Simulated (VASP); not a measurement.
# AlN (P6_3mc) in VASP: a series of runs, part 2 of 2

VASP 6.6.1. The steps go on from the part before.

### 5 Single point, PBE

This run uses another cell than the first one, of 10.65 Å³/atom.

The input, INCAR:

```
SYSTEM = AlN
PREC = Accurate
ENCUT = 600
EDIFF = 1E-6
ISMEAR = 0
SIGMA = 0.02
LREAL = .FALSE.
LASPH = .TRUE.
NELM = 120
ALGO = Normal
ISIF = 2
LWAVE = .FALSE.
LCHARG = .TRUE.
GGA = PE
LELF = .TRUE.
LVHAR = .TRUE.
NBANDS = 16
GGA_COMPAT = .FALSE.
```

The input, KPOINTS:

```
regular mesh
0
G
  9 9 6
  0 0 0
```

The input, POSCAR:

```
AlN
1.0
    3.1302330190      0.0000000000      0.0000000000
   -1.5651165095      2.7108613142      0.0000000000
    0.0000000000      0.0000000000      5.0179781000
Al N
2 2
Direct
    0.3333333333      0.6666666667     -0.0007712988
    0.6666666667      0.3333333333      0.4992287012
    0.3333333333      0.6666666667      0.3807712988
    0.6666666667      0.3333333333      0.8807712988
```

Potentials or basis: VASP PAW PBE potentials, release 64 (Al, N).

Launch:

```console
cat potpaw_PBE.64/Al/POTCAR potpaw_PBE.64/N/POTCAR > POTCAR
mpirun -np 1 vasp_std > vasp.out
```

OUTCAR:

```text
SYSTEM = AlN
   PREC = Accurate
   ENCUT = 600
   EDIFF = 1E-6
   ISMEAR = 0
   LREAL = .FALSE.
   LASPH = .TRUE.
   NELM = 120
   ISIF = 2
   GGA = PE

 ion  position               nearest neighbor table
   1  0.333  0.667  0.999-   4 1.90   4 1.90   4 1.90   3 1.91   2 3.09   2 3.09   2 3.09   2 3.09
                             2 3.09   2 3.09
   2  0.667  0.333  0.499-   3 1.90   3 1.90   3 1.90   4 1.91   1 3.09   1 3.09   1 3.09   1 3.09
                             1 3.09   1 3.09
   3  0.333  0.667  0.381-   2 1.90   2 1.90   2 1.90   1 1.91
   4  0.667  0.333  0.881-   1 1.90   1 1.90   1 1.90   2 1.91

[... 661 lines left out ...]
  -------------------------------------------------------------------------------------
  Total       -0.1052907     -0.1052907     -0.0892837      0.0000000      0.0000000     -0.0000000
  in kB       -3.9617565     -3.9617565     -3.3594658      0.0000000      0.0000000     -0.0000000
  external PRESSURE =      -3.7609929 kB  Pullay stress =       0.0000000 kB

 VOLUME and BASIS-vectors are now :
 -----------------------------------------------------------------------------
  energy-cutoff  :      600.00
  volume of cell :       42.58
      direct lattice vectors                 reciprocal lattice vectors
     3.130233019  0.000000000  0.000000000     0.319465035  0.184443224  0.000000000
    -1.565116509  2.710861314  0.000000000     0.000000000  0.368886448  0.000000000
     0.000000000  0.000000000  5.017978100     0.000000000  0.000000000  0.199283452

 POSITION                                       TOTAL-FORCE (eV/Angst)
 -----------------------------------------------------------------------------------
     -0.00000      1.80724      5.01411        -0.000000     -0.000000      0.000701
      1.56512      0.90362      2.50512        -0.000000     -0.000000      0.000701
     -0.00000      1.80724      1.91070         0.000000     -0.000000     -0.000701
      1.56512      0.90362      4.41969        -0.000000      0.000000     -0.000701
 -----------------------------------------------------------------------------------
    total drift:                               -0.000000      0.000000      0.000520

  FREE ENERGIE OF THE ION-ELECTRON SYSTEM (eV)
  ---------------------------------------------------
  free  energy   TOTEN  =       -29.7835449073 eV

  energy  without entropy=      -29.7835449073  energy(sigma->0) =      -29.78354491
```

OSZICAR:

```text
N       E                     dE             d eps       ncg     rms          rms(c)
DAV:   1     0.464824845295E+02    0.46482E+02   -0.79067E+03  1544   0.101E+03
DAV:   2    -0.304592058624E+02   -0.76942E+02   -0.70156E+02  2144   0.204E+02
DAV:   3    -0.344345415681E+02   -0.39753E+01   -0.39617E+01  1976   0.488E+01
DAV:   4    -0.344601297247E+02   -0.25588E-01   -0.25586E-01  1896   0.422E+00
DAV:   5    -0.344604604282E+02   -0.33070E-03   -0.33070E-03  1984   0.479E-01    0.120E+01
DAV:   6    -0.297639656047E+02    0.46965E+01   -0.10668E+01  1920   0.248E+01    0.408E+00
DAV:   7    -0.297954358396E+02   -0.31470E-01   -0.70580E-01  1656   0.594E+00    0.290E+00
DAV:   8    -0.297883045702E+02    0.71313E-02   -0.62944E-02  1720   0.246E+00    0.601E-01
DAV:   9    -0.297829982879E+02    0.53063E-02   -0.12176E-02  2056   0.841E-01    0.251E-01
DAV:  10    -0.297836566948E+02   -0.65841E-03   -0.26196E-03  1712   0.324E-01    0.145E-01
DAV:  11    -0.297835412361E+02    0.11546E-03   -0.25303E-04  1784   0.127E-01    0.340E-02
DAV:  12    -0.297835449874E+02   -0.37513E-05   -0.15186E-05  1800   0.304E-02    0.805E-03
DAV:  13    -0.297835449073E+02    0.80114E-07   -0.59340E-06  1776   0.200E-02
   1 F= -.29783545E+02 E0= -.29783545E+02  d E =-.246835E-35
```

stdout:

```text
POSCAR found type information on POSCAR AlN
 POSCAR found :  2 types and       4 ions
 scaLAPACK will be used
 LDA part: xc-table for (Slater+PW92), standard interpolation
 POSCAR, INCAR and KPOINTS ok, starting setup
 FFT: planning ... GRIDC
 FFT: planning ... GRID_SOFT
 FFT: planning ... GRID
 WAVECAR not read
 entering main loop
```

Run time: 35 s. Hardware: 1 thread of Intel Xeon 8481C, shared host; peak memory 0.19 GiB.

What came out:

```yaml
Free_energy: -29.7835 eV
Pressure: -0.4 GPa
Band_gap_on_the_k_mesh: 4.04 eV
```

### 6 Summary

| task | cell | gap on the mesh (eV) | pressure (GPa) | largest force (eV/Å) |
| --- | --- | --- | --- | --- |
| single point | a = 3.217, b = 3.217, c = 5.180 Å, angles 90.0, 90.0, 120.0°, 4 atoms, atomic positions A | 3.34 | -14.4 | 0.01 |
| single point | a = 3.160, b = 3.160, c = 5.073 Å, angles 90.0, 90.0, 120.0°, 4 atoms, atomic positions B | 3.80 | -5.8 | 0.01 |
| relaxation of shape and atoms at fixed volume | relaxed from a = 3.068, b = 3.068, c = 4.911 Å, angles 90.0, 90.0, 120.0°, 4 atoms, atomic positions C | 4.56 | 13.1 | - |
| single point | a = 3.130, b = 3.130, c = 5.018 Å, angles 90.0, 90.0, 120.0°, 4 atoms, atomic positions D | 4.04 | -0.4 | - |

Alike in all rows: level PBE; potentials or basis VASP PAW PBE potentials, release 64 (Al, N); no spin polarisation; k mesh 9 × 9 × 6; cutoff (eV) 600; smearing gaussian 0.02 eV.

Caveats: the cell stands under tension (at least some runs).

Absolute energies hang on the potentials; compare differences alone.

### 7 Against experiment

Step 5. A measured gap of AlN is 6.034 eV (an exciton energy, a little under the gap; 10 K; quoted in “Self-assembly of well-separated AlN nanowires directly on sputtered metallic TiN films”, 2019, arxiv:1910.07391); the calculated 4.04 eV misses it by -1.99 eV. 2 values of this kind are on record (6.034 to 6.0343 eV); this one was drawn at random. The value is that of PBE, without temperature or zero-point motion. Semilocal functionals fall short of measured gaps as a rule.
